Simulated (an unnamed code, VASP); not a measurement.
**Be: VASP beside the unnamed code**

```
Be
1.0
     2.24721    0.00000    0.00000
    -1.12360    1.94614    0.00000
     0.00000    0.00000    7.15993
Be
4
Cartesian
  0.0000 0.0000 7.1599
  0.0000 0.0000 3.5800
  0.0000 1.2974 1.7900
  1.1236 0.6487 5.3699
```

Alike in both runs: functional PBEsol; k mesh 16 × 16 × 5; occupations fermi-dirac, width 0.1 eV; no spin polarisation.

The unnamed code relaxed the structure, and its values are those at the end. VASP's run is a single point on that final structure, the one shown.

|  | VASP | unnamed code |
| --- | --- | --- |
| version | VASP 6.6.1 | unnamed code |
| potentials or method | VASP PAW PBE potentials, release 64 (Be) | plane waves (420 eV) with PAW, scalar-relativistic |
| plane-wave cutoff (eV) | 520 | 420 |
| valence electrons in the cell | 8 | 8 |

The unnamed code gave:

| Item | Value |
| --- | --- |
| pressure (GPa) | 0.0 |

**Question.** Estimate VASP's values.

**Answer.** Pressure (GPa): 0.4.

VASP's potentials were made for PBE, not for PBEsol, and the unnamed code warns of the same on its side. The functional is the same, so the differences come from potentials, cutoffs and numerics.

Cost of the runs:

- unnamed code: 3.8 s of wall time on 2 threads of an Intel Xeon Platinum 8259CL (Skylake/Cascade Lake).

Each run was timed once on a host shared with other jobs, which can slow it. The unnamed code's time covers its whole relaxation, of 5 steps. The unnamed code was a development build. These times show the scale of the cost.
